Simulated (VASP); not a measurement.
# WS2 in VASP: a series of runs

The runs below take WS2 through single point, relaxation of the atoms, with LDA.

Everything below comes from runs of VASP 6.6.1. Logs are shortened: lines on timing, memory, paths and dates and some standing lists are left out, and cuts for length are marked.

### 1 The cell of the first run

The cell holds a slab with vacuum, 3 atoms: a = 3.160 Å, b = 3.160 Å, c = 20.000 Å, α = 90.00°, β = 90.00°, γ = 120.00°.

### 2 Single point, LDA

INCAR

```
PREC = Accurate
ENCUT = 520
EDIFF = 1E-7
ISMEAR = 0
SIGMA = 0.01
LREAL = False
LASPH = True
NELM = 100
ALGO = Normal
ISIF = 2
LWAVE = False
LCHARG = False
GGA = CA
NBANDS = 20
```

KPOINTS

```
regular mesh
0
Gamma
  12 12 1
```

POSCAR

```
WS2
1.0
    3.1600000000      0.0000000000      0.0000000000
   -1.5800000000      2.7366402760      0.0000000000
    0.0000000000      0.0000000000     20.0000000000
W S
1 2
Direct
    0.3333333333      0.6666666667      0.5000000000
    0.6666666667      0.3333333333      0.5773900845
    0.6666666667      0.3333333333      0.4226099155
```

Potentials or basis: VASP PAW LDA potentials, release 64 (W_sv, S).

Command:

```bash
$ cat potpaw_LDA.64/W_sv/POTCAR potpaw_LDA.64/S/POTCAR > POTCAR
$ mpirun -np 1 vasp_std > vasp.out
```

OUTCAR:

```text
PREC = Accurate
   ENCUT = 520
   EDIFF = 1E-7
   ISMEAR = 0
   LREAL = False
   LASPH = True
   NELM = 100
   ISIF = 2
   GGA = CA

 ion  position               nearest neighbor table
   1  0.333  0.667  0.500-   2 2.39   3 2.39   2 2.39   3 2.39   2 2.39   3 2.39
   2  0.667  0.333  0.577-   1 2.39   1 2.39   1 2.39
   3  0.667  0.333  0.423-   1 2.39   1 2.39   1 2.39

  LATTYP: Found a hexagonal cell.
 ALAT       =     3.1600000000
 C/A-ratio  =     6.3291139241

  Lattice vectors:

 A1 = (   3.1600000000,   0.0000000000,   0.0000000000)
 A2 = (  -1.5800000000,   2.7366402760,   0.0000000000)
 A3 = (   0.0000000000,   0.0000000000,  20.0000000000)

Analysis of symmetry for initial positions (statically):
=====================================================================
 Subroutine PRICEL returns:
 Original cell was already a primitive cell.

 Routine SETGRP: Setting up the symmetry group for a
 hexagonal supercell.

 Subroutine GETGRP returns: Found 12 space group operations
 (whereof 12 operations were pure point group operations)
 out of a pool of 24 trial point group operations.

The static configuration has the point symmetry D_3h.

Analysis of symmetry for dynamics (positions and initial velocities):
=====================================================================
 Subroutine PRICEL returns:
 Original cell was already a primitive cell.

 Routine SETGRP: Setting up the symmetry group for a
 hexagonal supercell.

 Subroutine GETGRP returns: Found 12 space group operations
 (whereof 12 operations were pure point group operations)
 out of a pool of 24 trial point group operations.

The dynamic configuration has the point symmetry D_3h.

 Subroutine INISYM returns: Found 12 space group operations
 (whereof 12 operations are pure point group operations),
 and found     1 'primitive' translations

----------------------------------------------------------------------------------------

                                     Primitive cell

  volume of cell :     172.9557

  direct lattice vectors                    reciprocal lattice vectors
     3.160000000  0.000000000  0.000000000     0.316455696  0.182705781  0.000000000
    -1.580000000  2.736640276  0.000000000     0.000000000  0.365411563  0.000000000
     0.000000000  0.000000000 20.000000000     0.000000000  0.000000000  0.050000000

  length of vectors
     3.160000000  3.160000000 20.000000000     0.365411563  0.365411563  0.050000000

  position of ions in fractional coordinates (direct lattice)
     0.333333333  0.666666667  0.500000000
     0.666666667  0.333333333  0.577390085
     0.666666667  0.333333333  0.422609915

  ion indices of the primitive-cell ions
   primitive index   ion index
                 1           1
                 2           2
                 3           3

----------------------------------------------------------------------------------------

 KPOINTS: regular mesh

Automatic generation of k-mesh.
 Grid dimensions read from file:
 generate k-points for:   12   12    1

 Generating k-lattice:

  Cartesian coordinates                     Fractional coordinates (reciprocal lattice)
     0.026371308  0.015225482  0.000000000     0.083333333  0.000000000  0.000000000
     0.000000000  0.030450964  0.000000000     0.000000000  0.083333333  0.000000000
     0.000000000  0.000000000  0.050000000     0.000000000  0.000000000  1.000000000

  Length of vectors
     0.030450964  0.030450964  0.050000000

  Shift w.r.t. Gamma in fractional coordinates (k-lattice)
     0.000000000  0.000000000  0.000000000

 Subroutine IBZKPT returns following result:
 ===========================================

 Found     19 irreducible k-points:

 Following reciprocal coordinates:
            Coordinates               Weight
  0.000000  0.000000  0.000000      1.000000
  0.083333  0.000000  0.000000      6.000000
  0.166667  0.000000  0.000000      6.000000
  0.250000  0.000000  0.000000      6.000000
  0.333333  0.000000  0.000000      6.000000
  0.416667  0.000000  0.000000      6.000000
[... 11 lines left out ...]
  0.333333  0.250000  0.000000     12.000000
  0.333333  0.333333  0.000000      2.000000
   k-points           NKPTS =     19   k-points in BZ     NKDIM =     19   number of bands    NBANDS=     20
   number of dos      NEDOS =    301   number of ions     NIONS =      3
   total plane-waves  NPLWV =  86400
   dimension x,y,z NGX =    24 NGY =   24 NGZ =  150
   dimension x,y,z NGXF=    48 NGYF=   48 NGZF=  300
   ions per type =               1   2
   NGX,Y,Z   is equivalent  to a cutoff of  12.63, 12.63, 12.47 a.u.
   NGXF,Y,Z  is equivalent  to a cutoff of  25.25, 25.25, 24.94 a.u.
 SYSTEM =  unknown system
   PREC   = accura    normal or accurate (medium, high low for compatibility)
   ISTART =      0    job   : 0-new  1-cont  2-samecut
   ICHARG =      2    charge: 1-file 2-atom 10-const
   ISPIN  =      1    spin polarized calculation?
   LNONCOLLINEAR =      F non collinear calculations
   LSORBIT =      F    spin-orbit coupling
   LASPH  =      T    aspherical Exc in radial PAW
   ENCUT  =  520.0 eV  38.22 Ry    6.18 a.u.   5.88  5.88 37.19*2*pi/ulx,y,z
   NELM   =    100;   NELMIN=  2; NELMDL= -5     # of ELM steps
   EDIFF  = 0.1E-06   stopping-criterion for ELM
   LREAL  =      F    real-space projection
   EDIFFG = 0.1E-05   stopping-criterion for IOM
   NSW    =      0    number of steps for IOM
   IBRION =     -1    ionic relax: 0-MD 1-quasi-New 2-CG
   NFREE  =      0    steps in history (QN), initial steepest desc. (CG)
   ISIF   =      2    stress and relaxation
   ISYM   =      2    0-nonsym 1-usesym 2-fastsym
   POTIM  = 0.5000    time-step for ionic-motion
   TEBEG  =    0.0;   TEEND  =   0.0 temperature during run
   PSTRESS=    0.0 pullay stress
   NELECT =      26.0000    total number of electrons
   NUPDOWN=      -1.0000    fix difference up-down
   EMIN   =  10.00;   EMAX   =-10.00  energy-range for DOS
   EFERMI =   0.00;   METHOD = LEGACY
   ISMEAR =     0;   SIGMA  =   0.01  broadening in eV -4-tet -1-fermi 0-gaus
   EFERMI_NEDOS =   21; number of points for ismear=-14 and -15
   IALGO  =     38    algorithm
   IMIX   =      4    mixing-type and parameters
     AMIX     =   0.40;   BMIX     =  1.00
     AMIX_MAG =   1.60;   BMIX_MAG =  1.00
  volume/ion in A,a.u.               =      57.65       389.05
  Fermi-wavevector in a.u.,A,eV,Ry     =   0.870471  1.644952 10.309405  0.757720
  Thomas-Fermi vector in A             =   1.989441
   LORBIT       =      0    0 simple, 1 ext, 2 COOP (PROOUT), +10 PAW based schemes
   GGA     = CA    functional components
   LHFCALC =     F    Hartree Fock is set to
   AEXX    =    0.0000 exact exchange contribution
   IVDW    =     0    specifies the selected vdW correction
   LEPSILON=     F    determine dielectric tensor
   LRPA    =     F    only Hartree local field effects (RPA)
 non-spin polarized calculation
 Gauss-broadening in eV      SIGMA  =   0.01
  energy-cutoff  :      520.00
  volume of cell :      172.96
 maximum number of plane-waves:      4676
 NGX is ok and might be reduce to    24
   NGX = 11   NGY = 11   NGZ = 75

 number of electron      25.9999997 magnetization

 Free energy of the ion-electron system (eV)
  ---------------------------------------------------
  ext. energy  EPLUGINS =         0.00000000
  ---------------------------------------------------
  free energy    TOTEN  =       -26.14251509 eV

  energy without entropy =      -26.14251509  energy(sigma->0) =      -26.14251509

 E-fermi :  -1.9317     XC(G=0):  -3.9464

 val. band max:       -2.0978290751   @ k =   0.3333   0.3333   0.0000
 cond. band min:      -0.2602693508   @ k =   0.3333   0.3333   0.0000
 fundamental gap:      1.8375597243
 Fermi energy:        -1.9316513327

 k-point     1 :       0.0000    0.0000    0.0000
  band No.  band energies     occupation
      1     -75.5698      2.00000
      2     -40.1059      2.00000
      3     -39.9251      2.00000
      4     -39.9251      2.00000
      5     -16.8872      2.00000
      6     -15.1320      2.00000
[... 12 lines left out ...]
     19       3.5468      0.00000
     20       3.6828      0.00000

 k-point     2 :       0.0833    0.0000    0.0000
  band No.  band energies     occupation
      1     -75.5685      2.00000
      2     -40.1013      2.00000
      3     -39.9506      2.00000
      4     -39.9310      2.00000
      5     -16.7674      2.00000
      6     -15.0910      2.00000
[... 12 lines left out ...]
     19       3.6848      0.00000
     20       4.0161      0.00000

 k-point     3 :       0.1667    0.0000    0.0000
  band No.  band energies     occupation
      1     -75.5649      2.00000
      2     -40.0886      2.00000
      3     -40.0199      2.00000
      4     -39.9471      2.00000
      5     -16.4263      2.00000
      6     -14.9744      2.00000
[... 12 lines left out ...]
     19       4.0813      0.00000
     20       4.7680      0.00000

 k-point     4 :       0.2500    0.0000    0.0000
  band No.  band energies     occupation
      1     -75.5601      2.00000
      2     -40.1132      2.00000
      3     -40.0713      2.00000
      4     -39.9690      2.00000
      5     -15.9195      2.00000
      6     -14.8035      2.00000
[... 12 lines left out ...]
     19       4.6760      0.00000
     20       5.3708      0.00000

 k-point     5 :       0.3333    0.0000    0.0000
  band No.  band energies     occupation
      1     -75.5552      2.00000
      2     -40.2050      2.00000
      3     -40.0539      2.00000
      4     -39.9908      2.00000
      5     -15.3458      2.00000
      6     -14.6158      2.00000
[... 12 lines left out ...]
     19       5.2424      0.00000
     20       5.4091      0.00000
[... 238 lines left out ...]
      6     -14.3262      2.00000
[... 12 lines left out ...]
     19       6.7130      0.00000
     20       7.1473      0.00000

 k-point    17 :       0.2500    0.2500    0.0000
  band No.  band energies     occupation
      1     -75.5504      2.00000
      2     -40.2275      2.00000
      3     -40.0830      2.00000
      4     -40.0365      2.00000
      5     -14.6934      2.00000
      6     -14.3758      2.00000
[... 12 lines left out ...]
     19       6.0725      0.00000
     20       6.4564      0.00000

 k-point    18 :       0.3333    0.2500    0.0000
  band No.  band energies     occupation
      1     -75.5486      2.00000
      2     -40.2320      2.00000
      3     -40.1202      2.00000
      4     -40.0301      2.00000
      5     -14.4241      2.00000
      6     -14.2765      2.00000
[... 12 lines left out ...]
     19       5.7675      0.00000
     20       7.0390      0.00000

 k-point    19 :       0.3333    0.3333    0.0000
  band No.  band energies     occupation
      1     -75.5480      2.00000
      2     -40.2031      2.00000
      3     -40.1647      2.00000
      4     -40.0277      2.00000
      5     -14.3259      2.00000
      6     -14.2334      2.00000
[... 12 lines left out ...]
     19       5.0673      0.00000
     20       7.2084      0.00000

------------------------ aborting loop because EDIFF is reached ----------------------------------------

  FORCE on cell =-STRESS in cart. coord.  units (eV):
  Direction    XX          YY          ZZ          XY          YZ          ZX
  --------------------------------------------------------------------------------------
  -------------------------------------------------------------------------------------
  Total       -0.9661309     -0.9661309      0.1204600      0.0000000      0.0000000      0.0000000
  in kB       -8.9497679     -8.9497679      1.1158831      0.0000000      0.0000000      0.0000000
  external PRESSURE =      -5.5945509 kB  Pullay stress =       0.0000000 kB

 VOLUME and BASIS-vectors are now :
 -----------------------------------------------------------------------------
  energy-cutoff  :      520.00
  volume of cell :      172.96
      direct lattice vectors                 reciprocal lattice vectors
     3.160000000  0.000000000  0.000000000     0.316455696  0.182705781  0.000000000
    -1.580000000  2.736640276  0.000000000     0.000000000  0.365411563  0.000000000
     0.000000000  0.000000000 20.000000000     0.000000000  0.000000000  0.050000000

 POSITION                                       TOTAL-FORCE (eV/Angst)
 -----------------------------------------------------------------------------------
     -0.00000      1.82443     10.00000        -0.000000      0.000000      0.000000
      1.58000      0.91221     11.54780         0.000000     -0.000000      0.047971
      1.58000      0.91221      8.45220         0.000000     -0.000000     -0.047971
 -----------------------------------------------------------------------------------
    total drift:                               -0.000000      0.000000     -0.000000

  FREE ENERGIE OF THE ION-ELECTRON SYSTEM (eV)
  ---------------------------------------------------
  free  energy   TOTEN  =       -26.1425150856 eV

  energy  without entropy=      -26.1425150856  energy(sigma->0) =      -26.14251509
```

Run time: 73 s. Hardware: 1 thread of Intel Xeon Platinum 8375C at 2.90GHz (Ice Lake), shared host; peak memory 0.24 GiB.

Results:

| Property | Result |
| --- | --- |
| Free energy | -26.1425 eV |
| Largest force | 0.048 eV/Å |
| Band gap on the k mesh | 1.84 eV |

Forces on the atoms (eV/Å):
```
W    0.000  0.000  0.000
S    0.000  0.000  0.048
S    0.000  0.000 -0.048
```

Caveat: there is no dipole correction, which matters where the two faces differ; spin-orbit coupling is left out, which moves the levels of the heavy elements.

### 3 Relaxation of the atoms, LDA

INCAR

```
SYSTEM = WS2
PREC = Accurate
ENCUT = 520
EDIFF = 1E-6
ISMEAR = 0
SIGMA = 0.01
LREAL = .False.
LASPH = .True.
NELM = 60
ALGO = Normal
ISIF = 2
LWAVE = .False.
LCHARG = .False.
IBRION = 2
NSW = 60
EDIFFG = -0.001
```

KPOINTS

```
regular mesh
0
Gamma
  12 12 1
  0 0 0
```

POSCAR

```
WS2
1.0
    3.1600000000      0.0000000000      0.0000000000
   -1.5800000000      2.7366402760      0.0000000000
    0.0000000000      0.0000000000     20.0000000000
W S
1 2
Direct
    0.3333333333      0.6666666667      0.5000000000
    0.6666666667      0.3333333333      0.5785000000
    0.6666666667      0.3333333333      0.4215000000
```

Potentials or basis: VASP PAW LDA potentials, release 64 (W_sv, S).

Command:

```bash
$ cat potpaw_LDA.64/W_sv/POTCAR potpaw_LDA.64/S/POTCAR > POTCAR
$ mpirun -np 1 vasp_std > vasp.out
```

It took 1.7 min on 1 thread of Intel Xeon Platinum 8375C at 2.90GHz (Ice Lake), shared host; peak memory 0.26 GiB.

Results (log left out):

```yaml
Free_energy: -26.1426 eV
Energy_gained_by_relaxing: 2.7 meV/atom
Ionic_steps: 3
Band_gap_on_the_k_mesh: 1.84 eV
```

The path:
| step | energy change (eV) | largest force (eV/Å) | pressure (GPa) |
| --- | --- | --- | --- |
| 1 | 0.0000 | 0.4007 | -1.31 |
| 2 | -0.0080 | 0.0111 | -0.66 |
| 3 | -0.0080 | 0.0003 | -0.64 |

Final structure:
```cif
data_structure
_symmetry_space_group_name_H-M 'P 1'
_symmetry_Int_Tables_number 1
_cell_length_a 3.1600
_cell_length_b 3.1600
_cell_length_c 20.0000
_cell_angle_alpha 90.000
_cell_angle_beta 90.000
_cell_angle_gamma 120.000
_cell_volume 172.96
loop_
_atom_site_label
_atom_site_type_symbol
_atom_site_fract_x
_atom_site_fract_y
_atom_site_fract_z
_atom_site_occupancy
W1 W 0.33333 0.66667 0.50000 1
S1 S 0.66667 0.33333 0.57751 1
S2 S 0.66667 0.33333 0.42249 1
```

Levels at points of the mesh, in eV from the valence-band top:
| k point | band 10 | band 11 | band 12 | band 13 | band 14 | band 15 | band 16 | band 17 |
| --- | --- | --- | --- | --- | --- | --- | --- | --- |
| (0.00, 0.00, 0.00) | -2.07 | -1.63 | -1.63 | -0.01 | 2.98 | 2.98 | 3.21 | 3.21 |
| (0.50, 0.00, 0.00) | -3.46 | -2.05 | -1.20 | -0.88 | 2.92 | 3.39 | 4.11 | 4.91 |

Caveat: there is no dipole correction, which matters where the two faces differ; spin-orbit coupling is left out, which moves the levels of the heavy elements.
